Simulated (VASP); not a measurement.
# EuRe3 (P4mm) in VASP: single point with PBEsol

Aim: the single point of EuRe3 with PBEsol.

Everything below comes from runs of VASP 6.6.1. Logs are shortened: lines on timing, memory, paths and dates and some standing lists are left out, and cuts for length are marked.

### Step 1. The cell of the first run

Symmetry: P4mm, No. 99, tetragonal system. Conventional cell: a = 4.064 Å, b = 4.064 Å, c = 4.064 Å, α = 90.00°, β = 90.00°, γ = 90.00°. Eu (site symmetry 4mm) has 12 Re at 2.86 to 2.89 Å within 3.8 Å. Re (site symmetry 4mm) has 8 Re at 2.87 Å and 4 Eu at 2.87 Å within 3.8 Å. Re (site symmetry 2mm) has 4 Eu at 2.86 to 2.89 Å and 8 Re at 2.87 Å within 3.8 Å.

### Step 2. Single point, PBEsol, collinear spin, ferromagnetic start (atom 1 (Eu) moved 0.02 Å along x)

File INCAR:

```
PREC = Accurate
ENCUT = 520
EDIFF = 1E-6
ISMEAR = 0
SIGMA = 0.05
LREAL = F
LASPH = T
NELM = 150
ALGO = Normal
ISIF = 2
LWAVE = F
LCHARG = F
ISPIN = 2
MAGMOM = 6.77 0 0 0
LORBIT = 11
LMAXMIX = 6
GGA = PS
NBANDS = 31
```

File KPOINTS:

```
Automatic mesh
0
Gamma
  8 8 8
```

File POSCAR:

```
EuRe3
1.0
    4.0640769026      0.0000000000      0.0000000000
    0.0000000000      4.0640769026      0.0000000000
    0.0000000000      0.0000000000      4.0640769026
Eu Re
1 3
Direct
    0.0049211667      0.0000000000      0.0000000000
    0.0000000000      0.5000000000      0.5000000000
    0.5000000000      0.5000000000      0.0000000000
    0.5000000000      0.0000000000      0.5000000000
```

Potentials or basis: VASP PAW PBE potentials, release 64 (Eu, Re).

The run is started by

```
$ cat potpaw_PBE.64/Eu/POTCAR potpaw_PBE.64/Re/POTCAR > POTCAR
$ mpirun -np 1 vasp_std > vasp.out
```

OUTCAR:

```text
PREC = Accurate
   ENCUT = 520
   EDIFF = 1E-6
   ISMEAR = 0
   LREAL = F
   LASPH = T
   NELM = 150
   ISIF = 2
   ISPIN = 2
   LORBIT = 11
   GGA = PS

 ion  position               nearest neighbor table
   1  0.005  0.000  0.000-   3 2.86   4 2.86   4 2.86   3 2.86   2 2.87   2 2.87   2 2.87   2 2.87
                             3 2.89   4 2.89   4 2.89   3 2.89
   2  0.000  0.500  0.500-   3 2.87   4 2.87   3 2.87   4 2.87   3 2.87   4 2.87   3 2.87   4 2.87
                             1 2.87   1 2.87   1 2.87   1 2.87
   3  0.500  0.500  0.000-   1 2.86   1 2.86   4 2.87   2 2.87   4 2.87   2 2.87   4 2.87   4 2.87
                             2 2.87   2 2.87   1 2.89   1 2.89
   4  0.500  0.000  0.500-   1 2.86   1 2.86   3 2.87   2 2.87   3 2.87   2 2.87   3 2.87   3 2.87
                             2 2.87   2 2.87   1 2.89   1 2.89

  LATTYP: Found a simple cubic cell.
 ALAT       =     4.0640769026

  Lattice vectors:

 A1 = (   4.0640769026,   0.0000000000,   0.0000000000)
 A2 = (   0.0000000000,   4.0640769026,   0.0000000000)
 A3 = (   0.0000000000,   0.0000000000,   4.0640769026)

Analysis of symmetry for initial positions (statically):
=====================================================================
 Subroutine PRICEL returns:
 Original cell was already a primitive cell.

 Routine SETGRP: Setting up the symmetry group for a
 simple cubic supercell.

 Subroutine GETGRP returns: Found  8 space group operations
 (whereof  8 operations were pure point group operations)
 out of a pool of 48 trial point group operations.

The static configuration has the point symmetry C_4v.

Analysis of symmetry for dynamics (positions and initial velocities):
=====================================================================
 Subroutine PRICEL returns:
 Original cell was already a primitive cell.

 Routine SETGRP: Setting up the symmetry group for a
 simple cubic supercell.

 Subroutine GETGRP returns: Found  8 space group operations
 (whereof  8 operations were pure point group operations)
 out of a pool of 48 trial point group operations.

The dynamic configuration has the point symmetry C_4v.

Analysis of structural, dynamic, and magnetic symmetry:
=====================================================================
 Subroutine PRICEL returns:
 Original cell was already a primitive cell.

 Routine SETGRP: Setting up the symmetry group for a
 simple cubic supercell.

 Subroutine GETGRP returns: Found  8 space group operations
 (whereof  8 operations were pure point group operations)
 out of a pool of 48 trial point group operations.

The overall configuration has the point symmetry C_4v.

 Subroutine INISYM returns: Found  8 space group operations
 (whereof  8 operations are pure point group operations),
 and found     1 'primitive' translations

----------------------------------------------------------------------------------------

                                     Primitive cell

  volume of cell :      67.1252

  direct lattice vectors                    reciprocal lattice vectors
     4.064076903  0.000000000  0.000000000     0.246058336  0.000000000  0.000000000
     0.000000000  4.064076903  0.000000000     0.000000000  0.246058336  0.000000000
     0.000000000  0.000000000  4.064076903     0.000000000  0.000000000  0.246058336

  length of vectors
     4.064076903  4.064076903  4.064076903     0.246058336  0.246058336  0.246058336

  position of ions in fractional coordinates (direct lattice)
     0.004921167  0.000000000  0.000000000
     0.000000000  0.500000000  0.500000000
     0.500000000  0.500000000  0.000000000
     0.500000000  0.000000000  0.500000000

  ion indices of the primitive-cell ions
   primitive index   ion index
                 1           1
                 2           2
                 3           3
                 4           4

----------------------------------------------------------------------------------------

 KPOINTS: Automatic mesh

Automatic generation of k-mesh.
 Grid dimensions read from file:
 generate k-points for:    8    8    8

 Generating k-lattice:

  Cartesian coordinates                     Fractional coordinates (reciprocal lattice)
     0.030757292  0.000000000  0.000000000     0.125000000  0.000000000  0.000000000
     0.000000000  0.030757292  0.000000000     0.000000000  0.125000000  0.000000000
     0.000000000  0.000000000  0.030757292     0.000000000  0.000000000  0.125000000

  Length of vectors
     0.030757292  0.030757292  0.030757292

  Shift w.r.t. Gamma in fractional coordinates (k-lattice)
     0.000000000  0.000000000  0.000000000

 Subroutine IBZKPT returns following result:
 ===========================================

 Found     75 irreducible k-points:

 Following reciprocal coordinates:
            Coordinates               Weight
  0.000000  0.000000  0.000000      1.000000
  0.125000  0.000000  0.000000      2.000000
  0.000000  0.125000  0.000000      4.000000
  0.250000  0.000000  0.000000      2.000000
  0.000000  0.250000  0.000000      4.000000
  0.375000  0.000000  0.000000      2.000000
[... 16 lines left out ...]
  0.375000  0.250000  0.000000      8.000000
  0.000000  0.375000  0.250000      8.000000
 [... further k-points ...]
   k-points           NKPTS =     75   k-points in BZ     NKDIM =     75   number of bands    NBANDS=     31
   number of dos      NEDOS =    301   number of ions     NIONS =      4
   total plane-waves  NPLWV =  27000
   dimension x,y,z NGX =    30 NGY =   30 NGZ =   30
   dimension x,y,z NGXF=    60 NGYF=   60 NGZF=   60
   ions per type =               1   3
   NGX,Y,Z   is equivalent  to a cutoff of  12.27, 12.27, 12.27 a.u.
   NGXF,Y,Z  is equivalent  to a cutoff of  24.54, 24.54, 24.54 a.u.
 SYSTEM =  unknown system
   PREC   = accura    normal or accurate (medium, high low for compatibility)
   ISTART =      0    job   : 0-new  1-cont  2-samecut
   ICHARG =      2    charge: 1-file 2-atom 10-const
   ISPIN  =      2    spin polarized calculation?
   LNONCOLLINEAR =      F non collinear calculations
   LSORBIT =      F    spin-orbit coupling
   LASPH  =      T    aspherical Exc in radial PAW
   ENCUT  =  520.0 eV  38.22 Ry    6.18 a.u.   7.56  7.56  7.56*2*pi/ulx,y,z
   NELM   =    150;   NELMIN=  2; NELMDL= -5     # of ELM steps
   EDIFF  = 0.1E-05   stopping-criterion for ELM
   LREAL  =      F    real-space projection
   EDIFFG = 0.1E-04   stopping-criterion for IOM
   NSW    =      0    number of steps for IOM
   IBRION =     -1    ionic relax: 0-MD 1-quasi-New 2-CG
   NFREE  =      0    steps in history (QN), initial steepest desc. (CG)
   ISIF   =      2    stress and relaxation
   ISYM   =      2    0-nonsym 1-usesym 2-fastsym
   POTIM  = 0.5000    time-step for ionic-motion
   TEBEG  =    0.0;   TEEND  =   0.0 temperature during run
   PSTRESS=    0.0 pullay stress
   NELECT =      38.0000    total number of electrons
   NUPDOWN=      -1.0000    fix difference up-down
   EMIN   =  10.00;   EMAX   =-10.00  energy-range for DOS
   EFERMI =   0.00;   METHOD = LEGACY
   ISMEAR =     0;   SIGMA  =   0.05  broadening in eV -4-tet -1-fermi 0-gaus
   EFERMI_NEDOS =   21; number of points for ismear=-14 and -15
   IALGO  =     38    algorithm
   IMIX   =      4    mixing-type and parameters
     AMIX     =   0.40;   BMIX     =  1.00
     AMIX_MAG =   1.60;   BMIX_MAG =  1.00
  volume/ion in A,a.u.               =      16.78       113.25
  Fermi-wavevector in a.u.,A,eV,Ry     =   1.354277  2.559212 24.953979  1.834066
  Thomas-Fermi vector in A             =   2.481462
   LORBIT       =     11    0 simple, 1 ext, 2 COOP (PROOUT), +10 PAW based schemes
   GGA     = PS    functional components
   LHFCALC =     F    Hartree Fock is set to
   AEXX    =    0.0000 exact exchange contribution
   IVDW    =     0    specifies the selected vdW correction
   LEPSILON=     F    determine dielectric tensor
   LRPA    =     F    only Hartree local field effects (RPA)
 spin polarized calculation
 Gauss-broadening in eV      SIGMA  =   0.05
  energy-cutoff  :      520.00
  volume of cell :       67.13
 maximum number of plane-waves:      1856
   NGX = 15   NGY = 15   NGZ = 15

 number of electron      38.0000003 magnetization       5.9722218

 Free energy of the ion-electron system (eV)
  ---------------------------------------------------
  ext. energy  EPLUGINS =         0.00000000
  ---------------------------------------------------
  free energy    TOTEN  =       -47.78740595 eV

  energy without entropy =      -47.77890769  energy(sigma->0) =      -47.78315682

 E-fermi :   6.2470     XC(G=0): -13.2185

 val. band max:        6.2436899973   @ k =   0.3750   0.3750   0.1250
 cond. band min:       6.2718510394   @ k =   0.2500   0.0000   0.3750
 fundamental gap:      0.0281610421
 Fermi energy:         6.2470143284

 spin component 1

 k-point     1 :       0.0000    0.0000    0.0000
  band No.  band energies     occupation
      1     -34.2597      1.00000
      2     -12.9837      1.00000
      3     -12.9836      1.00000
      4     -12.9836      1.00000
      5      -1.8432      1.00000
      6       0.9467      1.00000
[... 805 lines left out ...]
     30      11.1946      0.00000
     31      11.3562      0.00000

 [... further k-points ...]

 spin component 2

 k-point     1 :       0.0000    0.0000    0.0000
  band No.  band energies     occupation
      1     -31.5059      1.00000
      2     -11.0320      1.00000
      3     -11.0320      1.00000
      4     -11.0320      1.00000
      5      -1.7614      1.00000
      6       1.0326      1.00000
[... 805 lines left out ...]
     30      11.6613      0.00000
     31      11.6921      0.00000

 [... further k-points ...]
[... 5 lines left out ...]
  --------------------------------------------------------------------------------------
  -------------------------------------------------------------------------------------
  Total        0.1815365      0.1969893      0.1969893      0.0000000      0.0000000      0.0000000
  in kB        4.3329998      4.7018358      4.7018358      0.0000000      0.0000000      0.0000000
  external PRESSURE =       4.5788905 kB  Pullay stress =       0.0000000 kB

 VOLUME and BASIS-vectors are now :
 -----------------------------------------------------------------------------
  energy-cutoff  :      520.00
  volume of cell :       67.13
      direct lattice vectors                 reciprocal lattice vectors
     4.064076903  0.000000000  0.000000000     0.246058336  0.000000000  0.000000000
     0.000000000  4.064076903  0.000000000     0.000000000  0.246058336  0.000000000
     0.000000000  0.000000000  4.064076903     0.000000000  0.000000000  0.246058336

 POSITION                                       TOTAL-FORCE (eV/Angst)
 -----------------------------------------------------------------------------------
      0.02000      0.00000      0.00000        -0.237319     -0.000000      0.000000
      0.00000      2.03204      2.03204        -0.039295      0.000000     -0.000000
      2.03204      2.03204      0.00000         0.138307      0.000000     -0.000000
      2.03204      0.00000      2.03204         0.138307      0.000000     -0.000000
 -----------------------------------------------------------------------------------
    total drift:                                0.000008      0.000000      0.000000

  FREE ENERGIE OF THE ION-ELECTRON SYSTEM (eV)
  ---------------------------------------------------
  free  energy   TOTEN  =       -47.7874059526 eV

  energy  without entropy=      -47.7789076900  energy(sigma->0) =      -47.78315682

 total charge

# of ion       s       p       d       f       tot
--------------------------------------------------
    1        2.101   5.723   0.994   6.269  15.087
    2        0.626   0.457   4.819   0.000   5.902
    3        0.626   0.457   4.820   0.000   5.902
    4        0.626   0.457   4.820   0.000   5.902
--------------------------------------------------
tot          3.978   7.094  15.453   6.269  32.794

 magnetization (x)

# of ion       s       p       d       f       tot
--------------------------------------------------
    1        0.002  -0.078   0.110   6.080   6.114
    2       -0.007   0.010  -0.113   0.000  -0.110
    3       -0.007   0.010  -0.113   0.000  -0.110
    4       -0.007   0.010  -0.113   0.000  -0.110
--------------------------------------------------
tot         -0.018  -0.049  -0.228   6.080   5.784
```

Run time: 13 min. Hardware: 1 thread of Intel Xeon Platinum 8259CL at 2.50GHz (Skylake/Cascade Lake), shared host; peak memory 0.4 GiB.

Results:

```yaml
Free_energy: -47.7874 eV
Pressure: 0.5 GPa
Largest_force: 0.237 eV/Å
Band_gap_on_the_k_mesh: zero (filled and empty bands overlap)
Net_moment: 5.97 μB per cell
Site_moments: Eu +6.11; Re -0.11 μB
Valence_electrons_inside_the_program's_atomic_spheres: Eu 15.09; Re 5.90
```

Forces in eV/Å, atoms in the order of the input:
```
Eu  -0.237  0.000  0.000
Re  -0.039  0.000  0.000
Re   0.138  0.000  0.000
Re   0.138  0.000  0.000
```

Caveat: the cell differs from its parent crystal (atom 1 (Eu) moved 0.02 Å along x); the PAW data sets were made with another functional, which shifts forces and pressure a little; spin-orbit coupling is left out, which moves the levels of the heavy elements; semilocal functionals describe open f shells poorly, which spoils levels, moments and volumes.

The gap in the log of VASP goes by the Fermi energy; the results here count the filled bands.